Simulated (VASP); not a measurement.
# Al2Au (Fm-3m) in VASP: a series of runs

Aim: see how the results for Al2Au move with the level of theory and the settings. Levels: PBE-based screened hybrid with 25 % exact exchange, PBEsol-based screened hybrid with 25 % exact exchange. Tasks: single point.

Everything below comes from runs of VASP 6.6.1. Logs are shortened: lines on timing, memory, paths and dates and some standing lists are left out, and cuts for length are marked.

## 1. The cell of the first run

The structure is cubic, space group Fm-3m (No. 225). Conventional cell: a = 6.000 Å, b = 6.000 Å, c = 6.000 Å, α = 90.00°, β = 90.00°, γ = 90.00°. Au (site symmetry m-3m) has 8 Al at 2.60 Å within 3.4 Å. Al (site symmetry -43m) has 4 Au at 2.60 Å and 6 Al at 3.00 Å within 3.4 Å.

## 2. Single point, PBE-based screened hybrid with 25 % exact exchange

POSCAR reads:

```
Al2Au
1.0
    0.0000000000      3.0000000000      3.0000000000
    3.0000000000      0.0000000000      3.0000000000
    3.0000000000      3.0000000000      0.0000000000
Au Al
1 2
Direct
    0.0000000000      0.0000000000      0.0000000000
    0.7500000000      0.7500000000      0.7500000000
    0.2500000000      0.2500000000      0.2500000000
```

INCAR.step1 reads:

```
SYSTEM = Al2Au
  PREC = Accurate
  ENCUT = 520
  EDIFF = 1E-5
  ISMEAR = -1
  SIGMA = 0.05
  LREAL = .FALSE.
  LASPH = .TRUE.
  NELM = 100
  ALGO = Normal
  ISIF = 2
  LWAVE = .TRUE.
  LCHARG = .FALSE.
  GGA = PE
  NBANDS = 16
```

INCAR.step2 reads:

```
SYSTEM = Al2Au
  PREC = Accurate
  ENCUT = 520
  EDIFF = 1E-6
  ISMEAR = -1
  SIGMA = 0.05
  LREAL = .FALSE.
  LASPH = .TRUE.
  NELM = 100
  ALGO = Normal
  ISIF = 2
  LWAVE = .FALSE.
  LCHARG = .FALSE.
  GGA = PE
  LHFCALC = .TRUE.
  AEXX = 0.25
  HFSCREEN = 0.3
  PRECFOCK = Normal
  ISTART = 1
  NBANDS = 16
```

KPOINTS reads:

```
regular mesh
0
G
  4 4 4
  0 0 0
```

Potentials or basis: VASP PAW PBE potentials, release 64 (Au, Al).

Command:

```console
$ cat potpaw_PBE.64/Au/POTCAR potpaw_PBE.64/Al/POTCAR > POTCAR
$ cp INCAR.step1 INCAR
$ mpirun -np 1 vasp_std > vasp.out
$ cp INCAR.step2 INCAR
$ mpirun -np 1 vasp_std > vasp.out
```

OUTCAR:

```text
SYSTEM = Al2Au
   PREC = Accurate
   ENCUT = 520
   EDIFF = 1E-6
   ISMEAR = -1
   LREAL = .FALSE.
   LASPH = .TRUE.
   NELM = 100
   ISIF = 2
   GGA = PE
   LHFCALC = .TRUE.
   AEXX = 0.25
   HFSCREEN = 0.3
   PRECFOCK = Normal
   ISTART = 1

 ion  position               nearest neighbor table
   1  0.000  0.000  0.000-   2 2.60   2 2.60   2 2.60   2 2.60   3 2.60   3 2.60   3 2.60   3 2.60

   2  0.750  0.750  0.750-   1 2.60   1 2.60   1 2.60   1 2.60   3 3.00   3 3.00   3 3.00   3 3.00
                             3 3.00   3 3.00
   3  0.250  0.250  0.250-   1 2.60   1 2.60   1 2.60   1 2.60   2 3.00   2 3.00   2 3.00   2 3.00
                             2 3.00   2 3.00

  LATTYP: Found a face centered cubic cell.
 ALAT       =     6.0000000000

  Lattice vectors:

 A1 = (   0.0000000000,   3.0000000000,   3.0000000000)
 A2 = (   3.0000000000,   0.0000000000,   3.0000000000)
 A3 = (   3.0000000000,   3.0000000000,   0.0000000000)

Analysis of symmetry for initial positions (statically):
=====================================================================
 Subroutine PRICEL returns:
 Original cell was already a primitive cell.

 Routine SETGRP: Setting up the symmetry group for a
 face centered cubic supercell.

 Subroutine GETGRP returns: Found 48 space group operations
 (whereof 48 operations were pure point group operations)
 out of a pool of 48 trial point group operations.

The static configuration has the point symmetry O_h .

Analysis of symmetry for dynamics (positions and initial velocities):
=====================================================================
 Subroutine PRICEL returns:
 Original cell was already a primitive cell.

 Routine SETGRP: Setting up the symmetry group for a
 face centered cubic supercell.

 Subroutine GETGRP returns: Found 48 space group operations
 (whereof 48 operations were pure point group operations)
 out of a pool of 48 trial point group operations.

The dynamic configuration has the point symmetry O_h .

 Subroutine INISYM returns: Found 48 space group operations
 (whereof 48 operations are pure point group operations),
 and found     1 'primitive' translations

----------------------------------------------------------------------------------------

                                     Primitive cell

  volume of cell :      54.0000

  direct lattice vectors                    reciprocal lattice vectors
     0.000000000  3.000000000  3.000000000    -0.166666667  0.166666667  0.166666667
     3.000000000  0.000000000  3.000000000     0.166666667 -0.166666667  0.166666667
     3.000000000  3.000000000  0.000000000     0.166666667  0.166666667 -0.166666667

  length of vectors
     4.242640687  4.242640687  4.242640687     0.288675135  0.288675135  0.288675135

  position of ions in fractional coordinates (direct lattice)
     0.000000000  0.000000000  0.000000000
     0.750000000  0.750000000  0.750000000
     0.250000000  0.250000000  0.250000000

  ion indices of the primitive-cell ions
   primitive index   ion index
                 1           1
                 2           2
                 3           3

----------------------------------------------------------------------------------------

 KPOINTS: regular mesh

Automatic generation of k-mesh.
 Grid dimensions read from file:
 generate k-points for:    4    4    4

 Generating k-lattice:

  Cartesian coordinates                     Fractional coordinates (reciprocal lattice)
    -0.041666667  0.041666667  0.041666667     0.250000000  0.000000000  0.000000000
     0.041666667 -0.041666667  0.041666667     0.000000000  0.250000000  0.000000000
     0.041666667  0.041666667 -0.041666667     0.000000000  0.000000000  0.250000000

  Length of vectors
     0.072168784  0.072168784  0.072168784

  Shift w.r.t. Gamma in fractional coordinates (k-lattice)
     0.000000000  0.000000000  0.000000000

 Subroutine IBZKPT returns following result:
 ===========================================

 Found      8 irreducible k-points:

 Following reciprocal coordinates:
            Coordinates               Weight
  0.000000  0.000000  0.000000      1.000000
  0.250000  0.000000  0.000000      8.000000
  0.500000  0.000000  0.000000      4.000000
  0.250000  0.250000  0.000000      6.000000
  0.500000  0.250000  0.000000     24.000000
 -0.250000  0.250000  0.000000     12.000000
  0.500000  0.500000  0.000000      3.000000
 -0.250000  0.500000  0.250000      6.000000
   k-points           NKPTS =      8   k-points in BZ     NKDIM =     64   number of bands    NBANDS=     16
   number of dos      NEDOS =    301   number of ions     NIONS =      3
   total plane-waves  NPLWV =  32768
   dimension x,y,z NGX =    32 NGY =   32 NGZ =   32
   dimension x,y,z NGXF=    64 NGYF=   64 NGZF=   64
   ions per type =               1   2
   NGX,Y,Z   is equivalent  to a cutoff of  12.54, 12.54, 12.54 a.u.
   NGXF,Y,Z  is equivalent  to a cutoff of  25.08, 25.08, 25.08 a.u.
 SYSTEM =  Al2Au
   PREC   = accura    normal or accurate (medium, high low for compatibility)
   ISTART =      1    job   : 0-new  1-cont  2-samecut
   ICHARG =      0    charge: 1-file 2-atom 10-const
   ISPIN  =      1    spin polarized calculation?
   LNONCOLLINEAR =      F non collinear calculations
   LSORBIT =      F    spin-orbit coupling
   LASPH  =      T    aspherical Exc in radial PAW
   ENCUT  =  520.0 eV  38.22 Ry    6.18 a.u.   7.89  7.89  7.89*2*pi/ulx,y,z
   NELM   =    100;   NELMIN=  2; NELMDL=  0     # of ELM steps
   EDIFF  = 0.1E-05   stopping-criterion for ELM
   LREAL  =      F    real-space projection
   EDIFFG = 0.1E-04   stopping-criterion for IOM
   NSW    =      0    number of steps for IOM
   IBRION =     -1    ionic relax: 0-MD 1-quasi-New 2-CG
   NFREE  =      0    steps in history (QN), initial steepest desc. (CG)
   ISIF   =      2    stress and relaxation
   ISYM   =      3    0-nonsym 1-usesym 2-fastsym
   POTIM  = 0.5000    time-step for ionic-motion
   TEBEG  =    0.0;   TEEND  =   0.0 temperature during run
   PSTRESS=    0.0 pullay stress
   NELECT =      17.0000    total number of electrons
   NUPDOWN=      -1.0000    fix difference up-down
   EMIN   =  10.00;   EMAX   =-10.00  energy-range for DOS
   EFERMI =   0.00;   METHOD = LEGACY
   ISMEAR =    -1;   SIGMA  =   0.05  broadening in eV -4-tet -1-fermi 0-gaus
   EFERMI_NEDOS =   21; number of points for ismear=-14 and -15
   IALGO  =     38    algorithm
   IMIX   =      1    mixing-type and parameters
     AMIX     =   0.40;   BMIX     =  1.00
     AMIX_MAG =   1.60;   BMIX_MAG =  1.00
  volume/ion in A,a.u.               =      18.00       121.47
  Fermi-wavevector in a.u.,A,eV,Ry     =   1.113679  2.104547 16.875035  1.240280
  Thomas-Fermi vector in A             =   2.250266
   LORBIT       =      0    0 simple, 1 ext, 2 COOP (PROOUT), +10 PAW based schemes
   GGA     = PE    functional components
   LHFCALC =     T    Hartree Fock is set to
   PRECFOCK=normal    Normal, Fast or Accurate (Low or Medium for compatibility)
   ENCUT4O =  -1.0   cutoff for four orbital integrals eV
   NKREDX  =     1    reduce k-point grid by
   NKREDY  =     1    reduce k-point grid by
   NKREDZ  =     1    reduce k-point grid by
   AEXX    =    0.2500 exact exchange contribution
   HFSCREEN=    0.3000 screening length (either q_TF or 0.3 A-1)
   HFSCREENC=   0.3000 screening length for correlation (either q_TF or 0.3 A-1)
   ENCUTFOCK=  -1.0 apply spherical cutoff to Coloumb kernel
   IVDW    =     0    specifies the selected vdW correction
   LEPSILON=     F    determine dielectric tensor
   LRPA    =     F    only Hartree local field effects (RPA)
 non-spin polarized calculation
  energy-cutoff  :      520.00
  volume of cell :       54.00
 maximum number of plane-waves:      1475
  NGX = 24; NGY = 24; NGZ = 24

 number of electron      17.0000001 magnetization

 Free energy of the ion-electron system (eV)
  ---------------------------------------------------
  ext. energy  EPLUGINS =         0.00000000
  ---------------------------------------------------
  free energy    TOTEN  =       -12.75116113 eV

  energy without entropy =      -12.73095300  energy(sigma->0) =      -12.74105706

 E-fermi :   8.0189     XC(G=0):  -8.8362

 val. band max:        7.1788542645   @ k =   0.2500   0.2500   0.0000
 cond. band min:       8.0448349203   @ k =   0.5000   0.0000   0.0000
 fundamental gap:      0.8659806557
 Fermi energy:         8.0189124727

 k-point     1 :       0.0000    0.0000    0.0000
  band No.  band energies     occupation
      1      -4.0268      2.00000
      2       0.1344      2.00000
      3       0.1344      2.00000
      4       0.1344      2.00000
      5       1.0592      2.00000
      6       1.0592      2.00000
      7      10.3842      0.00000
      8      10.8601      0.00000
      9      10.8601      0.00000
     10      10.8601      0.00000
     11      11.9299      0.00000
     12      11.9299      0.00000
     13      11.9299      0.00000
     14      13.9815      0.00000
     15      13.9815      0.00000
     16      13.9815      0.00000

 k-point     2 :       0.2500    0.0000    0.0000
  band No.  band energies     occupation
      1      -3.1476      2.00000
      2      -0.0453      2.00000
      3       0.2979      2.00000
      4       0.2979      2.00000
      5       1.0624      2.00000
      6       1.0624      2.00000
      7       5.4378      2.00000
      8       9.1126      0.00000
      9       9.1126      0.00000
     10      10.9152      0.00000
     11      12.4226      0.00000
     12      12.4226      0.00000
     13      12.7531      0.00000
     14      14.5350      0.00000
     15      14.5350      0.00000
     16      14.7960      0.00000

 k-point     3 :       0.5000    0.0000    0.0000
  band No.  band energies     occupation
      1      -1.7832      2.00000
      2       0.3757      2.00000
      3       0.3757      2.00000
      4       0.5219      2.00000
      5       1.2044      2.00000
      6       1.2044      2.00000
      7       1.4770      2.00000
      8       8.0448      0.74643
      9       8.0448      0.74642
     10      11.4020      0.00000
     11      11.7698      0.00000
     12      11.8341      0.00000
     13      11.8341      0.00000
     14      17.2326      0.00000
     15      17.2326      0.00000
     16      18.2517      0.00000

 k-point     4 :       0.2500    0.2500    0.0000
  band No.  band energies     occupation
      1      -2.8180      2.00000
      2      -0.2426      2.00000
      3       0.4785      2.00000
      4       0.4785      2.00000
      5       0.7949      2.00000
      6       1.2109      2.00000
      7       6.6404      2.00000
      8       7.1789      2.00000
      9       7.1789      2.00000
     10       9.4295      0.00000
     11      10.8738      0.00000
     12      14.9319      0.00000
     13      15.2368      0.00000
     14      15.2368      0.00000
     15      16.3001      0.00000
     16      16.7930      0.00000

 k-point     5 :       0.5000    0.2500    0.0000
  band No.  band energies     occupation
      1      -1.2186      2.00000
      2      -0.2683      2.00000
      3       0.4028      2.00000
      4       0.6757      2.00000
      5       1.2421      2.00000
      6       1.3263      2.00000
      7       2.6055      2.00000
      8       5.2627      2.00000
      9       6.4925      2.00000
     10       9.9095      0.00000
     11      12.7302      0.00000
     12      13.8048      0.00000
     13      14.6233      0.00000
     14      15.9879      0.00000
     15      17.8484      0.00000
     16      18.8190      0.00000

 k-point     6 :      -0.2500    0.2500    0.0000
  band No.  band energies     occupation
      1      -1.8409      2.00000
      2      -0.2184      2.00000
      3       0.4312      2.00000
      4       0.5789      2.00000
      5       0.9524      2.00000
      6       1.2518      2.00000
      7       4.0429      2.00000
      8       4.6911      2.00000
      9       8.0533      0.66905
     10      10.6587      0.00000
     11      12.8011      0.00000
     12      13.4405      0.00000
     13      14.2465      0.00000
     14      14.7928      0.00000
     15      16.5209      0.00000
     16      16.9197      0.00000

 k-point     7 :       0.5000    0.5000    0.0000
  band No.  band energies     occupation
      1      -0.5876      2.00000
      2      -0.2967      2.00000
      3       0.7709      2.00000
      4       0.9885      2.00000
      5       0.9885      2.00000
      6       1.3695      2.00000
      7       1.9960      2.00000
      8       5.3012      2.00000
      9       5.3012      2.00000
     10       9.1134      0.00000
     11      10.0364      0.00000
     12      16.0135      0.00000
     13      18.3057      0.00000
     14      18.3057      0.00000
     15      18.8497      0.00000
     16      18.9172      0.00000

 k-point     8 :      -0.2500    0.5000    0.2500
  band No.  band energies     occupation
      1      -0.2791      2.00000
      2      -0.2791      2.00000
      3       0.4024      2.00000
      4       0.6729      2.00000
      5       0.9889      2.00000
      6       1.7019      2.00000
      7       3.1252      2.00000
      8       3.1252      2.00000
      9       5.1497      2.00000
     10      12.2504      0.00000
     11      12.2504      0.00000
     12      13.4152      0.00000
     13      13.4545      0.00000
     14      17.7375      0.00000
     15      19.7210      0.00000
     16      19.7231      0.00000

------------------------ aborting loop because EDIFF is reached ----------------------------------------

  FORCE on cell =-STRESS in cart. coord.  units (eV):
  Direction    XX          YY          ZZ          XY          YZ          ZX
  --------------------------------------------------------------------------------------
  -------------------------------------------------------------------------------------
  Total        0.1066115      0.1066115      0.1066115      0.0000000      0.0000000     -0.0000000
  in kB        3.1631583      3.1631583      3.1631583      0.0000000      0.0000000     -0.0000000
  external PRESSURE =       3.1631583 kB  Pullay stress =       0.0000000 kB

 VOLUME and BASIS-vectors are now :
 -----------------------------------------------------------------------------
  energy-cutoff  :      520.00
  volume of cell :       54.00
      direct lattice vectors                 reciprocal lattice vectors
     0.000000000  3.000000000  3.000000000    -0.166666667  0.166666667  0.166666667
     3.000000000  0.000000000  3.000000000     0.166666667 -0.166666667  0.166666667
     3.000000000  3.000000000  0.000000000     0.166666667  0.166666667 -0.166666667

 POSITION                                       TOTAL-FORCE (eV/Angst)
 -----------------------------------------------------------------------------------
      0.00000      0.00000      0.00000        -0.000000     -0.000000      0.000000
      4.50000      4.50000      4.50000         0.000000      0.000000      0.000000
      1.50000      1.50000      1.50000        -0.000000     -0.000000     -0.000000
 -----------------------------------------------------------------------------------
    total drift:                                0.000000      0.000001      0.000001

  FREE ENERGIE OF THE ION-ELECTRON SYSTEM (eV)
  ---------------------------------------------------
  free  energy   TOTEN  =       -12.7511611280 eV

  energy  without entropy=      -12.7309530009  energy(sigma->0) =      -12.74105706
```

Run time: 13 min. Hardware: 1 thread of Intel Xeon 8259CL, shared host; peak memory 0.29 GiB.

Results:

* Free energy: -12.7512 eV
* Pressure: 0.3 GPa
* Band gap on the k mesh: zero (an odd number of electrons rules out a gap without spin polarisation)

Levels at points of the mesh, in eV from the Fermi level:
| k point | band 6 | band 7 | band 8 | band 9 | band 10 | band 11 |
| --- | --- | --- | --- | --- | --- | --- |
| (0.00, 0.00, 0.00) | -6.96 | 2.37 | 2.84 | 2.84 | 2.84 | 3.91 |
| (0.50, 0.00, 0.00) | -6.81 | -6.54 | 0.03 | 0.03 | 3.38 | 3.75 |
| (0.50, 0.50, 0.00) | -6.65 | -6.02 | -2.72 | -2.72 | 1.09 | 2.02 |

Caveat: the k points lie up to 0.45 Å⁻¹ apart, too coarse for converged energies and pressures of a metal; the PAW data sets were made with another functional, which shifts forces and pressure a little; spin-orbit coupling is left out, which moves the levels of the heavy elements.

## 3. Single point, PBEsol-based screened hybrid with 25 % exact exchange

POSCAR is that of step 2.

INCAR.step1 reads:

```
SYSTEM = Al2Au
PREC = Accurate ; ENCUT = 520
EDIFF = 1E-5 ; ISMEAR = -1
SIGMA = 0.05 ; LREAL = .FALSE.
LASPH = .TRUE. ; NELM = 100
ALGO = Normal ; ISIF = 2
LWAVE = .TRUE. ; LCHARG = .FALSE.
NBANDS = 16 ; GGA = PE
```

INCAR.step2 reads:

```
SYSTEM = Al2Au
PREC = Accurate ; ENCUT = 520
EDIFF = 1E-6 ; ISMEAR = -1
SIGMA = 0.05 ; LREAL = .FALSE.
LASPH = .TRUE. ; NELM = 100
ALGO = Normal ; ISIF = 2
LWAVE = .FALSE. ; LCHARG = .FALSE.
GGA = PS ; LHFCALC = .TRUE.
AEXX = 0.25 ; HFSCREEN = 0.207
PRECFOCK = Normal ; NBANDS = 16
ISTART = 1
```

KPOINTS reads:

```
Automatic mesh
0
G
  4 4 4
  0 0 0
```

Potentials or basis: VASP PAW PBE potentials, release 64 (Au, Al).

Command:

```console
$ cat potpaw_PBE.64/Au/POTCAR potpaw_PBE.64/Al/POTCAR > POTCAR
$ cp INCAR.step1 INCAR
$ mpirun -np 1 vasp_std > vasp.out
$ cp INCAR.step2 INCAR
$ mpirun -np 1 vasp_std > vasp.out
```

It took 10 min on 1 thread of Intel Xeon 8259CL, shared host; peak memory 0.28 GiB.

Results (log left out):

```yaml
Free_energy: -14.0020 eV
Pressure: -1.9 GPa
Band_gap_on_the_k_mesh: zero (an odd number of electrons rules out a gap without spin polarisation)
```

Levels at points of the mesh, in eV from the Fermi level:
```
           k point  band 4  band 5  band 6  band 7  band 8  band 9  band 10  band 11  band 12  band 13
(0.00, 0.00, 0.00)   -8.04   -7.11   -7.11    2.51    2.89    2.89     2.89     4.03     4.03     4.03
(0.50, 0.00, 0.00)   -7.67   -6.96   -6.96   -6.70    0.03    0.03     3.49     3.86     3.93     3.93
(0.50, 0.50, 0.00)   -7.18   -7.18   -6.80   -6.18   -2.82   -2.82     1.20     2.08     8.15    10.45
```

Caveat: the k points lie up to 0.45 Å⁻¹ apart, too coarse for converged energies and pressures of a metal; the PAW data sets were made with another functional, which shifts forces and pressure a little; spin-orbit coupling is left out, which moves the levels of the heavy elements.

The gap in the log of VASP goes by the Fermi energy; the results here count the filled bands.